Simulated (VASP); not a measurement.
## Al3InN4: single point with PBEsol

Crystal: Al3InN4.

```
In Al N
1.0
    -3.23611    0.00000    0.00000
     0.00000    5.60511    0.00000
     1.61806   -2.80255   -5.18938
In Al N
1 3 4
Cartesian
  -1.6181 0.9342 -2.5984
  0.0000 3.7367 -2.5984
  0.0000 1.8684 -0.0037
  -1.6181 4.6709 -0.0037
  -1.6181 0.9342 -0.6190
  0.0000 3.7367 -0.6190
  -1.6181 -0.9342 -3.2137
  0.0000 1.8684 -3.2137
```

```json
{
  "Program": "VASP 6.6.1",
  "Task": "single point",
  "Functional": "PBEsol",
  "Potentials or basis": "VASP PAW PBE potentials, release 64 (In_d, Al, N)",
  "Cutoff": "600 eV",
  "k mesh": "6 × 6 × 6",
  "Occupations": "gaussian, width 0.1 eV",
  "Spin": "no spin polarisation"
}
```

```yaml
Pressure: 2.3 GPa
Largest_force: 4.893 eV/Å
Band_gap_on_the_k_mesh: 2.28 eV
```

Forces on the atoms (eV/Å):
```
In   0.000  0.193 -0.135
Al   0.000 -0.236 -0.317
Al   0.000 -0.218  0.344
Al   0.000  0.218  0.280
N    0.000  0.023  4.032
N    0.000 -0.013 -0.105
N    0.000 -3.993 -1.321
N    0.000  4.028 -2.778
```

Stress tensor (GPa, compression positive):
```
 2.45  0.00  0.00
 0.00  1.94 -0.04
 0.00 -0.04  2.66
```

Levels at points of the mesh, in eV from the valence-band top:
| k point | band 18 | band 19 | band 20 | band 21 | band 22 | band 23 | band 24 | band 25 |
| --- | --- | --- | --- | --- | --- | --- | --- | --- |
| (0.00, 0.00, 0.00) | -1.20 | -0.13 | -0.03 | 0.00 | 2.28 | 4.13 | 4.63 | 5.02 |
| (0.50, 0.00, 0.00) | -2.40 | -2.22 | -1.42 | -1.04 | 5.33 | 5.51 | 6.02 | 6.42 |
| (0.00, 0.50, 0.00) | -1.25 | -1.18 | -0.54 | -0.25 | 4.32 | 4.83 | 6.00 | 6.15 |
| (0.00, 0.50, 0.50) | -1.17 | -1.06 | -0.43 | -0.38 | 4.39 | 4.65 | 6.00 | 6.63 |
| (0.50, 0.50, 0.00) | -1.87 | -1.66 | -1.38 | -0.90 | 4.12 | 4.62 | 4.80 | 5.45 |
| (0.00, 0.00, 0.50) | -1.07 | -1.05 | -0.31 | -0.08 | 4.45 | 4.76 | 4.86 | 5.46 |

Run time: 3.4 min on 1 thread of Intel(R) Xeon(R) Platinum 8488C (Sapphire Rapids), on a shared host, peak memory 0.38 GiB.

Caveat: the PAW data sets were made with another functional, which shifts forces and pressure a little; spin-orbit coupling is left out, which moves the levels of the heavy elements.
